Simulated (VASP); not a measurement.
# NaCl (Fm-3m) in VASP: single point with r2SCAN

Aim: the single point of NaCl with r2SCAN.

Program: VASP 6.6.1. These are calculated values, not measurements. Logs are shortened: lines on timing, memory, paths and dates and some standing lists are left out, and cuts for length are marked.

### 1 The cell of the first run

Symmetry: Fm-3m, No. 225, cubic system. Conventional cell: a = 5.608 Å, b = 5.608 Å, c = 5.608 Å, α = 90.00°, β = 90.00°, γ = 90.00°. Within 3.7 Å of Na (site symmetry m-3m) lie 6 Cl at 2.80 Å. Within 3.7 Å of Cl (site symmetry m-3m) lie 6 Na at 2.80 Å.

### 2 Single point, r2SCAN

File POSCAR:

```
NaCl
1.0
    0.0000000000      2.8038679478      2.8038679478
    2.8038679478      0.0000000000      2.8038679478
    2.8038679478      2.8038679478      0.0000000000
Na Cl
1 1
Direct
    0.0000000000      0.0000000000      0.0000000000
    0.5000000000      0.5000000000      0.5000000000
```

File INCAR.step1:

```
PREC = Accurate ; ENCUT = 550
ISMEAR = 0 ; SIGMA = 0.02
LREAL = False ; LASPH = True
NELM = 120 ; NBANDS = 14
GGA = PE ; ALGO = Normal
EDIFF = 1E-5 ; LWAVE = True
LCHARG = False ; GGA_COMPAT = False
```

File INCAR.step2:

```
PREC = Accurate ; ENCUT = 550
EDIFF = 1E-6 ; ISMEAR = 0
SIGMA = 0.02 ; LREAL = False
LASPH = True ; NELM = 120
ALGO = Normal ; ISIF = 2
LWAVE = False ; LCHARG = False
METAGGA = R2SCAN ; LMIXTAU = True
NBANDS = 14 ; ISTART = 1
GGA_COMPAT = False
```

File KPOINTS:

```
Automatic mesh
0
Gamma
  8 8 8
```

Potentials or basis: VASP PAW PBE potentials, release 64 (Na_pv, Cl).

Started as:

```
> cat potpaw_PBE.64/Na_pv/POTCAR potpaw_PBE.64/Cl/POTCAR > POTCAR
> cp INCAR.step1 INCAR
> mpirun -np 1 vasp_std > vasp.out
> cp INCAR.step2 INCAR
> mpirun -np 1 vasp_std > vasp.out
```

OUTCAR:

```text
PREC = Accurate
   ENCUT = 550
   EDIFF = 1E-6
   ISMEAR = 0
   LREAL = False
   LASPH = True
   NELM = 120
   ISIF = 2
   METAGGA = R2SCAN
   ISTART = 1

 ion  position               nearest neighbor table
   1  0.000  0.000  0.000-
   2  0.500  0.500  0.500-

  LATTYP: Found a face centered cubic cell.
 ALAT       =     5.6077358956

  Lattice vectors:

 A1 = (   0.0000000000,   2.8038679478,   2.8038679478)
 A2 = (   2.8038679478,   0.0000000000,   2.8038679478)
 A3 = (   2.8038679478,   2.8038679478,   0.0000000000)

Analysis of symmetry for initial positions (statically):
=====================================================================
 Subroutine PRICEL returns:
 Original cell was already a primitive cell.

 Routine SETGRP: Setting up the symmetry group for a
 face centered cubic supercell.

 Subroutine GETGRP returns: Found 48 space group operations
 (whereof 48 operations were pure point group operations)
 out of a pool of 48 trial point group operations.

The static configuration has the point symmetry O_h .

Analysis of symmetry for dynamics (positions and initial velocities):
=====================================================================
 Subroutine PRICEL returns:
 Original cell was already a primitive cell.

 Routine SETGRP: Setting up the symmetry group for a
 face centered cubic supercell.

 Subroutine GETGRP returns: Found 48 space group operations
 (whereof 48 operations were pure point group operations)
 out of a pool of 48 trial point group operations.

The dynamic configuration has the point symmetry O_h .

 Subroutine INISYM returns: Found 48 space group operations
 (whereof 48 operations are pure point group operations),
 and found     1 'primitive' translations

----------------------------------------------------------------------------------------

                                     Primitive cell

  volume of cell :      44.0862

  direct lattice vectors                    reciprocal lattice vectors
     0.000000000  2.803867948  2.803867948    -0.178325089  0.178325089  0.178325089
     2.803867948  0.000000000  2.803867948     0.178325089 -0.178325089  0.178325089
     2.803867948  2.803867948  0.000000000     0.178325089  0.178325089 -0.178325089

  length of vectors
     3.965268079  3.965268079  3.965268079     0.308868114  0.308868114  0.308868114

  position of ions in fractional coordinates (direct lattice)
     0.000000000  0.000000000  0.000000000
     0.500000000  0.500000000  0.500000000

[... 81 lines left out ...]
   NFREE  =      0    steps in history (QN), initial steepest desc. (CG)
   ISIF   =      2    stress and relaxation
   ISYM   =      2    0-nonsym 1-usesym 2-fastsym
   POTIM  = 0.5000    time-step for ionic-motion
   TEBEG  =    0.0;   TEEND  =   0.0 temperature during run
   PSTRESS=    0.0 pullay stress
   NELECT =      14.0000    total number of electrons
   NUPDOWN=      -1.0000    fix difference up-down
   EMIN   =  10.00;   EMAX   =-10.00  energy-range for DOS
   EFERMI =   0.00;   METHOD = LEGACY
   ISMEAR =     0;   SIGMA  =   0.02  broadening in eV -4-tet -1-fermi 0-gaus
   EFERMI_NEDOS =   21; number of points for ismear=-14 and -15
   IALGO  =     38    algorithm
   IMIX   =      4    mixing-type and parameters
     AMIX     =   0.40;   BMIX     =  1.00
     AMIX_MAG =   1.60;   BMIX_MAG =  1.00
  volume/ion in A,a.u.               =      22.04       148.75
  Fermi-wavevector in a.u.,A,eV,Ry     =   1.116906  2.110646 16.972982  1.247479
  Thomas-Fermi vector in A             =   2.253524
   LORBIT       =      0    0 simple, 1 ext, 2 COOP (PROOUT), +10 PAW based schemes
   METAGGA = R2SCAN    functional components
   LHFCALC =     F    Hartree Fock is set to
   AEXX    =    0.0000 exact exchange contribution
   IVDW    =     0    specifies the selected vdW correction
   LEPSILON=     F    determine dielectric tensor
   LRPA    =     F    only Hartree local field effects (RPA)
 non-spin polarized calculation
 Gauss-broadening in eV      SIGMA  =   0.02
  energy-cutoff  :      550.00
  volume of cell :       44.09
 maximum number of plane-waves:      1308
   NGX = 15   NGY = 15   NGZ = 15

 number of electron      14.0000003 magnetization

 Free energy of the ion-electron system (eV)
  ---------------------------------------------------
  ext. energy  EPLUGINS =         0.00000000
  ---------------------------------------------------
  free energy    TOTEN  =       -13.79112682 eV

  energy without entropy =      -13.79112682  energy(sigma->0) =      -13.79112682

 E-fermi :  -0.9841     XC(G=0):  -8.7248

 val. band max:       -1.0644721871   @ k =   0.0000   0.0000   0.0000
 cond. band min:       4.9288777963   @ k =   0.0000   0.0000   0.0000
 fundamental gap:      5.9933499834
 Fermi energy:        -0.9841094367

 k-point     1 :       0.0000    0.0000    0.0000
  band No.  band energies     occupation
      1     -22.5521      2.00000
      2     -22.5521      2.00000
      3     -22.5521      2.00000
      4     -14.3262      2.00000
      5      -1.0645      2.00000
      6      -1.0645      2.00000
      7      -1.0645      2.00000
      8       4.9289      0.00000
      9      10.7124      0.00000
     10      10.7124      0.00000
     11      10.7124      0.00000
     12      12.9834      0.00000
     13      12.9834      0.00000
     14      14.6137      0.00000
[... 377 lines left out ...]
      1     -22.5767      2.00000
      2     -22.5602      2.00000
      3     -22.5564      2.00000
      4     -13.9333      2.00000
      5      -2.7630      2.00000
      6      -1.8634      2.00000
      7      -1.5026      2.00000
      8       7.9991      0.00000
      9       9.4688      0.00000
     10      10.0348      0.00000
     11      11.5893      0.00000
     12      14.2184      0.00000
     13      15.6477      0.00000
     14      16.5550      0.00000

 [... further k-points ...]
[... 5 lines left out ...]
  --------------------------------------------------------------------------------------
  -------------------------------------------------------------------------------------
  Total       -0.0480875     -0.0480875     -0.0480875      0.0000000      0.0000000     -0.0000000
  in kB       -1.7475908     -1.7475908     -1.7475908      0.0000000      0.0000000     -0.0000000
  external PRESSURE =      -1.7475908 kB  Pullay stress =       0.0000000 kB

 VOLUME and BASIS-vectors are now :
 -----------------------------------------------------------------------------
  energy-cutoff  :      550.00
  volume of cell :       44.09
      direct lattice vectors                 reciprocal lattice vectors
     0.000000000  2.803867948  2.803867948    -0.178325089  0.178325089  0.178325089
     2.803867948  0.000000000  2.803867948     0.178325089 -0.178325089  0.178325089
     2.803867948  2.803867948  0.000000000     0.178325089  0.178325089 -0.178325089

 POSITION                                       TOTAL-FORCE (eV/Angst)
 -----------------------------------------------------------------------------------
      0.00000      0.00000      0.00000         0.000000      0.000000      0.000000
      2.80387      2.80387      2.80387        -0.000000     -0.000000     -0.000000
 -----------------------------------------------------------------------------------
    total drift:                               -0.000000      0.000000      0.000000

  FREE ENERGIE OF THE ION-ELECTRON SYSTEM (eV)
  ---------------------------------------------------
  free  energy   TOTEN  =       -13.7911268179 eV

  energy  without entropy=      -13.7911268179  energy(sigma->0) =      -13.79112682
```

OUTCAR.step1:

```text
PREC = Accurate
   ENCUT = 550
   ISMEAR = 0
   LREAL = False
   LASPH = True
[... 629 lines left out ...]
      0.00000      0.00000      0.00000        -0.000000      0.000000      0.000000
      2.80387      2.80387      2.80387         0.000000      0.000000     -0.000000
 -----------------------------------------------------------------------------------
    total drift:                               -0.000000      0.000000      0.000000

  FREE ENERGIE OF THE ION-ELECTRON SYSTEM (eV)
  ---------------------------------------------------
  free  energy   TOTEN  =        -6.7699992909 eV

  energy  without entropy=       -6.7699992909  energy(sigma->0) =       -6.76999929
```

OSZICAR.step1:

```text
N       E                     dE             d eps       ncg     rms          rms(c)
DAV:   1     0.102815245059E+03    0.10282E+03   -0.73481E+03   812   0.106E+03
DAV:   2     0.189337566003E+01   -0.10092E+03   -0.92872E+02   882   0.281E+02
DAV:   3    -0.682172847487E+01   -0.87151E+01   -0.86598E+01  1040   0.741E+01
DAV:   4    -0.696190573609E+01   -0.14018E+00   -0.14012E+00   962   0.102E+01
DAV:   5    -0.696485747540E+01   -0.29517E-02   -0.29516E-02  1052   0.152E+00    0.216E+00
DAV:   6    -0.677590126207E+01    0.18896E+00   -0.31150E-01   998   0.329E+00    0.161E+00
DAV:   7    -0.676446286128E+01    0.11438E-01   -0.81211E-02  1080   0.165E+00    0.110E+00
DAV:   8    -0.677002128319E+01   -0.55584E-02   -0.97893E-03   908   0.858E-01    0.304E-01
DAV:   9    -0.676989868854E+01    0.12259E-03   -0.22004E-04  1016   0.115E-01    0.162E-01
DAV:  10    -0.677000991828E+01   -0.11123E-03   -0.30887E-04   926   0.140E-01    0.667E-02
DAV:  11    -0.676999916091E+01    0.10757E-04   -0.19656E-05  1024   0.420E-02    0.142E-02
DAV:  12    -0.676999929090E+01   -0.12999E-06   -0.21268E-06   580   0.143E-02
   1 F= -.67699993E+01 E0= -.67699993E+01  d E =-.123270E-42
```

It took 2 min on 1 thread of Intel Xeon 8481C, shared host; peak memory 0.17 GiB.

Results:

```yaml
Free_energy: -13.7911 eV
Pressure: -0.2 GPa
Band_gap_on_the_k_mesh: 5.99 eV
```

Caveat: the PAW data sets were made with another functional, which shifts forces and pressure a little. A k mesh can miss the band edges.
